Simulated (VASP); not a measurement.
Wanted: the native input for a VASP 6.6.1 run.

| Property | Result |
| --- | --- |
| Task | relaxation of cell and atoms |
| Functional | PBEsol |
| Potentials or basis | VASP PAW PBE potentials, release 64 (Mg, S) |
| Cutoff | 600 eV |
| k mesh | 8 × 8 × 8 |
| Occupations | gaussian, width 0.01 eV |
| Spin | no spin polarisation |
| Target pressure | 1 GPa |
| Dipole correction | no |
| Further INCAR settings | ALGO = Normal; EDIFF = 1e-07; IBRION = 2; EDIFFG = -0.001; NSW = 80; ISIF = 3 |

The structure of MgS lies in POSCAR:

```
MgS
1.0
    0.0000000000      2.8258920370      2.8258920370
    2.8258920370      0.0000000000      2.8258920370
    2.8258920370      2.8258920370      0.0000000000
Mg S
1 1
Direct
    0.0000000000      0.0000000000      0.0000000000
    0.7500000000      0.7500000000      0.7500000000
```

One way to write it, as run:

INCAR

```
ALGO     = Normal         # electronic algorithm
EDIFF    = 1E-7           # SCF threshold, eV
EDIFFG   = -0.001         # ionic threshold
ENCUT    = 600            # plane-wave cutoff, eV
GGA      = PS             # functional
GGA_COMPAT= F            
IBRION   = 2              # ionic algorithm
ISIF     = 3              # what is computed and relaxed
ISMEAR   = 0              # smearing method
LASPH    = T              # aspherical terms in the spheres
LCHARG   = F              # write CHGCAR
LREAL    = F              # projectors in reciprocal space
LWAVE    = F              # write WAVECAR
NELM     = 120            # most SCF steps
NELMIN   = 4            
NSW      = 80             # ionic steps
PREC     = Accurate       # precision mode
PSTRESS  = 10.0         
SIGMA    = 0.01           # smearing width, eV
```

KPOINTS

```
k-points
0
Gamma
  8 8 8
```

Potentials or basis: VASP PAW PBE potentials, release 64 (Mg, S).

Launch:

```bash
$ cat potpaw_PBE.64/Mg/POTCAR potpaw_PBE.64/S/POTCAR > POTCAR
$ mpirun -np 1 vasp_std > vasp.out
```

It gave:

| Quantity | Value |
| --- | --- |
| Relaxed volume | 22.17 Å³/atom |
| Relaxed cell | a = 3.973 Å, b = 3.973 Å, c = 3.973 Å, α = 60.00°, β = 60.00°, γ = 60.00° |
| Space group after relaxing (to 0.1 Å) | F-43m (No. 216) |
| Energy change on relaxing (the run minimises the enthalpy) | +1.1 meV/atom |
| Ionic steps | 3 |
| Pressure after relaxing | 1.0 GPa |
| Band gap on the k mesh | 3.41 eV |

Caveat: the cell is relaxed towards a set pressure, so the run minimises the enthalpy, not the energy; the PAW data sets were made with another functional, which shifts forces and pressure a little.

Run time: 35 s on 1 thread of Intel Xeon 8481C, with other jobs on the host, peak memory 0.19 GiB.
